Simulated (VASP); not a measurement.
# RuW2 (I4/mcm) in VASP: single point with PBE

Aim: the single point of RuW2 with PBE.

Everything below comes from runs of VASP 6.6.1. Logs are shortened: lines on timing, memory, paths and dates and some standing lists are left out, and cuts for length are marked.

### 1 The cell of the first run

Symmetry: I4/mcm, No. 140, tetragonal system. The conventional cell has a = 6.153 Å, b = 6.153 Å, c = 5.071 Å, α = 90.00°, β = 90.00°, γ = 90.00°. Within 3.3 Å of Ru (site symmetry 422) lie 2 Ru at 2.54 Å and 8 W at 2.66 Å. W (site symmetry m2m) has 11 W at 2.63 to 3.31 Å and 4 Ru at 2.66 Å within 3.5 Å.

### 2 Single point, PBE

The input, INCAR:

```
SYSTEM = RuW2
ALGO     = Normal         ! electronic algorithm
EDIFF    = 1E-6           ! SCF threshold, eV
ENCUT    = 500            ! plane-wave cutoff, eV
GGA      = PE             ! functional
GGA_COMPAT= .False.      
ISIF     = 2              ! what is computed and relaxed
ISMEAR   = 0              ! smearing method
LASPH    = .True.         ! aspherical terms in the spheres
LCHARG   = .False.        ! write CHGCAR
LREAL    = .False.        ! projectors in reciprocal space
LWAVE    = .False.        ! write WAVECAR
NBANDS   = 51             ! bands
NELM     = 120            ! most SCF steps
PREC     = Accurate       ! precision mode
SIGMA    = 0.2            ! smearing width, eV
```

The input, KPOINTS:

```
k-points
0
Gamma
  4 4 4
  0 0 0
```

The input, POSCAR:

```
RuW2
1.0
   -3.0763736762      3.0763736762      2.5353875035
    3.0763736762     -3.0763736762      2.5353875035
    3.0763736762      3.0763736762     -2.5353875035
Ru W
2 4
Direct
    0.2500000000      0.2500000000      0.0000000000
    0.7500000000      0.7500000000      0.0000000000
    0.8491459577      0.3491459577      0.1982919153
    0.6508540423      0.8491459577      0.5000000000
    0.1508540423      0.6508540423      0.8017080847
    0.3491459577      0.1508540423      0.5000000000
```

Potentials or basis: VASP PAW PBE potentials, release 64 (Ru_pv, W_sv).

Command:

```console
$ cat potpaw_PBE.64/Ru_pv/POTCAR potpaw_PBE.64/W_sv/POTCAR > POTCAR
$ mpirun -np 1 vasp_std > vasp.out
```

OUTCAR:

```text
SYSTEM = RuW2
   EDIFF = 1E-6
   ENCUT = 500
   GGA = PE
   ISIF = 2
   ISMEAR = 0
   LASPH = .True.
   LREAL = .False.
   NELM = 120
   PREC = Accurate

 ion  position               nearest neighbor table
   1  0.250  0.250  0.000-   2 2.54   2 2.54   5 2.66   3 2.66   5 2.66   3 2.66   6 2.66   4 2.66
                             4 2.66   6 2.66
   2  0.750  0.750  0.000-   1 2.54   1 2.54   5 2.66   3 2.66   5 2.66   3 2.66   4 2.66   6 2.66
                             4 2.66   6 2.66
   3  0.849  0.349  0.198-   5 2.63   1 2.66   2 2.66   2 2.66   1 2.66   5 3.07   5 3.07   6 3.14
                             4 3.14   6 3.14   4 3.14   6 3.31   4 3.31   6 3.31   4 3.31
   4  0.651  0.849  0.500-   6 2.63   2 2.66   1 2.66   2 2.66   1 2.66   6 3.07   6 3.07   5 3.14
                             3 3.14   5 3.14   3 3.14   5 3.31   3 3.31   3 3.31   5 3.31
   5  0.151  0.651  0.802-   3 2.63   2 2.66   1 2.66   1 2.66   2 2.66   3 3.07   3 3.07   4 3.14
                             6 3.14   6 3.14   4 3.14   4 3.31   6 3.31   6 3.31   4 3.31
   6  0.349  0.151  0.500-   4 2.63   1 2.66   2 2.66   1 2.66   2 2.66   4 3.07   4 3.07   5 3.14
                             3 3.14   5 3.14   3 3.14   5 3.31   3 3.31   3 3.31   5 3.31

  LATTYP: Found a body centered tetragonal cell.
 ALAT       =     6.1527473524
 C/A-ratio  =     0.8241480946

  Lattice vectors:

 A1 = (  -3.0763736762,   3.0763736762,   2.5353875035)
 A2 = (   3.0763736762,  -3.0763736762,   2.5353875035)
 A3 = (   3.0763736762,   3.0763736762,  -2.5353875035)

Analysis of symmetry for initial positions (statically):
=====================================================================
 Subroutine PRICEL returns:
 Original cell was already a primitive cell.

 Routine SETGRP: Setting up the symmetry group for a
 body centered tetragonal supercell.

 Subroutine GETGRP returns: Found 16 space group operations
 (whereof  8 operations were pure point group operations)
 out of a pool of 16 trial point group operations.

The static configuration has the point symmetry C_4h.
 The point group associated with its full space group is D_4h.

Analysis of symmetry for dynamics (positions and initial velocities):
=====================================================================
 Subroutine PRICEL returns:
 Original cell was already a primitive cell.

 Routine SETGRP: Setting up the symmetry group for a
 body centered tetragonal supercell.

 Subroutine GETGRP returns: Found 16 space group operations
 (whereof  8 operations were pure point group operations)
 out of a pool of 16 trial point group operations.

The dynamic configuration has the point symmetry C_4h.
 The point group associated with its full space group is D_4h.

 Subroutine INISYM returns: Found 16 space group operations
 (whereof  8 operations are pure point group operations),
 and found     1 'primitive' translations

----------------------------------------------------------------------------------------

                                     Primitive cell

  volume of cell :      95.9804

  direct lattice vectors                    reciprocal lattice vectors
    -3.076373676  3.076373676  2.535387503     0.000000000  0.162529020  0.197208513
     3.076373676 -3.076373676  2.535387503     0.162529020  0.000000000  0.197208513
     3.076373676  3.076373676 -2.535387503     0.162529020  0.162529020  0.000000000

  length of vectors
     5.035507897  5.035507897  5.035507897     0.255552109  0.255552109  0.229850745

  position of ions in fractional coordinates (direct lattice)
     0.250000000  0.250000000  0.000000000
     0.750000000  0.750000000  0.000000000
     0.849145958  0.349145958  0.198291915
     0.650854042  0.849145958  0.500000000
     0.150854042  0.650854042  0.801708085
     0.349145958  0.150854042  0.500000000

  ion indices of the primitive-cell ions
   primitive index   ion index
                 1           1
                 2           2
                 3           3
                 4           4
                 5           5
                 6           6

----------------------------------------------------------------------------------------

 KPOINTS: k-points

Automatic generation of k-mesh.
 Grid dimensions read from file:
 generate k-points for:    4    4    4

 Generating k-lattice:

  Cartesian coordinates                     Fractional coordinates (reciprocal lattice)
     0.000000000  0.040632255  0.049302128     0.250000000  0.000000000  0.000000000
     0.040632255  0.000000000  0.049302128     0.000000000  0.250000000  0.000000000
     0.040632255  0.040632255  0.000000000     0.000000000  0.000000000  0.250000000

  Length of vectors
     0.063888027  0.063888027  0.057462686

  Shift w.r.t. Gamma in fractional coordinates (k-lattice)
     0.000000000  0.000000000  0.000000000

 Subroutine IBZKPT returns following result:
 ===========================================

 Found     13 irreducible k-points:

 Following reciprocal coordinates:
            Coordinates               Weight
  0.000000  0.000000  0.000000      1.000000
  0.250000  0.000000  0.000000      8.000000
  0.500000  0.000000  0.000000      4.000000
  0.250000  0.250000  0.000000      8.000000
  0.500000  0.250000 -0.000000     16.000000
 -0.250000  0.250000  0.000000      4.000000
  0.500000  0.500000  0.000000      2.000000
  0.250000  0.250000  0.250000      2.000000
 -0.250000  0.250000  0.250000      4.000000
  0.500000  0.500000  0.250000      4.000000
 -0.250000  0.500000  0.250000      8.000000
 -0.250000 -0.250000  0.250000      2.000000
  0.500000  0.500000  0.500000      1.000000
   k-points           NKPTS =     13   k-points in BZ     NKDIM =     13   number of bands    NBANDS=     51
   number of dos      NEDOS =    301   number of ions     NIONS =      6
   total plane-waves  NPLWV =  64000
   dimension x,y,z NGX =    40 NGY =   40 NGZ =   40
   dimension x,y,z NGXF=    80 NGYF=   80 NGZF=   80
   ions per type =               2   4
   NGX,Y,Z   is equivalent  to a cutoff of  13.21, 13.21, 13.21 a.u.
   NGXF,Y,Z  is equivalent  to a cutoff of  26.41, 26.41, 26.41 a.u.
 SYSTEM =  RuW2
   PREC   = accura    normal or accurate (medium, high low for compatibility)
   ISTART =      0    job   : 0-new  1-cont  2-samecut
   ICHARG =      2    charge: 1-file 2-atom 10-const
   ISPIN  =      1    spin polarized calculation?
   LNONCOLLINEAR =      F non collinear calculations
   LSORBIT =      F    spin-orbit coupling
   LASPH  =      T    aspherical Exc in radial PAW
   ENCUT  =  500.0 eV  36.75 Ry    6.06 a.u.   9.18  9.18  9.18*2*pi/ulx,y,z
   NELM   =    120;   NELMIN=  2; NELMDL= -5     # of ELM steps
   EDIFF  = 0.1E-05   stopping-criterion for ELM
   LREAL  =      F    real-space projection
   EDIFFG = 0.1E-04   stopping-criterion for IOM
   NSW    =      0    number of steps for IOM
   IBRION =     -1    ionic relax: 0-MD 1-quasi-New 2-CG
   NFREE  =      0    steps in history (QN), initial steepest desc. (CG)
   ISIF   =      2    stress and relaxation
   ISYM   =      2    0-nonsym 1-usesym 2-fastsym
   POTIM  = 0.5000    time-step for ionic-motion
   TEBEG  =    0.0;   TEEND  =   0.0 temperature during run
   PSTRESS=    0.0 pullay stress
   NELECT =      84.0000    total number of electrons
   NUPDOWN=      -1.0000    fix difference up-down
   EMIN   =  10.00;   EMAX   =-10.00  energy-range for DOS
   EFERMI =   0.00;   METHOD = LEGACY
   ISMEAR =     0;   SIGMA  =   0.20  broadening in eV -4-tet -1-fermi 0-gaus
   EFERMI_NEDOS =   21; number of points for ismear=-14 and -15
   IALGO  =     38    algorithm
   IMIX   =      4    mixing-type and parameters
     AMIX     =   0.40;   BMIX     =  1.00
     AMIX_MAG =   1.60;   BMIX_MAG =  1.00
  volume/ion in A,a.u.               =      16.00       107.95
  Fermi-wavevector in a.u.,A,eV,Ry     =   1.565935  2.959188 33.363563  2.452153
  Thomas-Fermi vector in A             =   2.668338
   LORBIT       =      0    0 simple, 1 ext, 2 COOP (PROOUT), +10 PAW based schemes
   GGA     = PE    functional components
   LHFCALC =     F    Hartree Fock is set to
   AEXX    =    0.0000 exact exchange contribution
   IVDW    =     0    specifies the selected vdW correction
   LEPSILON=     F    determine dielectric tensor
   LRPA    =     F    only Hartree local field effects (RPA)
 non-spin polarized calculation
 Gauss-broadening in eV      SIGMA  =   0.20
  energy-cutoff  :      500.00
  volume of cell :       95.98
 maximum number of plane-waves:      2456
 NGX is ok and might be reduce to    40

 number of electron      84.0000007 magnetization

 Free energy of the ion-electron system (eV)
  ---------------------------------------------------
  ext. energy  EPLUGINS =         0.00000000
  ---------------------------------------------------
  free energy    TOTEN  =       -68.70535659 eV

  energy without entropy =      -68.61344713  energy(sigma->0) =      -68.65940186

 E-fermi :  10.7991     XC(G=0): -13.4019

 val. band max:       10.7505152127   @ k =  -0.2500   0.5000   0.2500
 cond. band min:      10.8892937057   @ k =   0.2500   0.0000   0.0000
 fundamental gap:      0.1387784930
 Fermi energy:        10.7991087334

 k-point     1 :       0.0000    0.0000    0.0000
  band No.  band energies     occupation
      1     -63.1892      2.00000
      2     -63.1620      2.00000
      3     -63.1141      2.00000
      4     -63.1141      2.00000
      5     -32.5709      2.00000
      6     -31.9918      2.00000
[... 43 lines left out ...]
     50      14.0581      0.00000
     51      14.0834      0.00000

 k-point     2 :       0.2500    0.0000    0.0000
  band No.  band energies     occupation
      1     -63.1825      2.00000
      2     -63.1628      2.00000
      3     -63.1175      2.00000
      4     -63.1171      2.00000
      5     -32.4289      2.00000
      6     -31.9670      2.00000
[... 586 lines left out ...]
 k-point    13 :       0.5000    0.5000    0.5000
  band No.  band energies     occupation
      1     -63.1676      2.00000
      2     -63.1578      2.00000
      3     -63.1277      2.00000
      4     -63.1277      2.00000
      5     -32.5400      2.00000
      6     -31.9640      2.00000
[... 43 lines left out ...]
     50      14.2956      0.00000
     51      14.2973      0.00000

------------------------ aborting loop because EDIFF is reached ----------------------------------------

  FORCE on cell =-STRESS in cart. coord.  units (eV):
  Direction    XX          YY          ZZ          XY          YZ          ZX
  --------------------------------------------------------------------------------------
  -------------------------------------------------------------------------------------
  Total        0.2330587      0.2330587      0.2802933      0.0000000     -0.0000000      0.0000000
  in kB        3.8903920      3.8903920      4.6788682      0.0000000     -0.0000000      0.0000000
  external PRESSURE =       4.1532174 kB  Pullay stress =       0.0000000 kB

 VOLUME and BASIS-vectors are now :
 -----------------------------------------------------------------------------
  energy-cutoff  :      500.00
  volume of cell :       95.98
      direct lattice vectors                 reciprocal lattice vectors
    -3.076373676  3.076373676  2.535387503     0.000000000  0.162529020  0.197208513
     3.076373676 -3.076373676  2.535387503     0.162529020  0.000000000  0.197208513
     3.076373676  3.076373676 -2.535387503     0.162529020  0.162529020  0.000000000

 POSITION                                       TOTAL-FORCE (eV/Angst)
 -----------------------------------------------------------------------------------
      0.00000      0.00000      1.26769        -0.000000      0.000000     -0.000000
      0.00000      0.00000      3.80308        -0.000000      0.000000     -0.000000
     -0.92817      2.14821      2.53539         0.002475      0.002475     -0.000000
      2.14821      0.92817      2.53539         0.002475     -0.002475     -0.000000
      4.00454      0.92817     -0.00000        -0.002475     -0.002475      0.000000
      0.92817      2.14821      0.00000        -0.002475      0.002475     -0.000000
 -----------------------------------------------------------------------------------
    total drift:                               -0.000000     -0.000000      0.000000

  FREE ENERGIE OF THE ION-ELECTRON SYSTEM (eV)
  ---------------------------------------------------
  free  energy   TOTEN  =       -68.7053565856 eV

  energy  without entropy=      -68.6134471271  energy(sigma->0) =      -68.65940186
```

Wall time 69 s (1 thread of Intel Xeon (Emerald Rapids), shared host); peak memory 0.26 GiB.

Results:

```yaml
Free_energy: -68.7054 eV
Pressure: 0.4 GPa
Largest_force: 0.004 eV/Å
Band_gap_on_the_k_mesh: zero (bands 42 and 43 overlap by 1.06 eV)
```

Forces on the atoms (eV/Å):
```
Ru   0.000  0.000  0.000
Ru   0.000  0.000  0.000
W    0.002  0.002  0.000
W    0.002 -0.002  0.000
W   -0.002 -0.002  0.000
W   -0.002  0.002  0.000
```

Stress tensor (GPa, compression positive):
```
0.39 0.00 0.00
0.00 0.39 0.00
0.00 0.00 0.47
```

Caveat: the k points lie up to 0.40 Å⁻¹ apart, too coarse for converged energies and pressures of a metal; spin-orbit coupling is left out, which moves the levels of the heavy elements.

The gap in the log of VASP goes by the Fermi energy; the results here count the filled bands.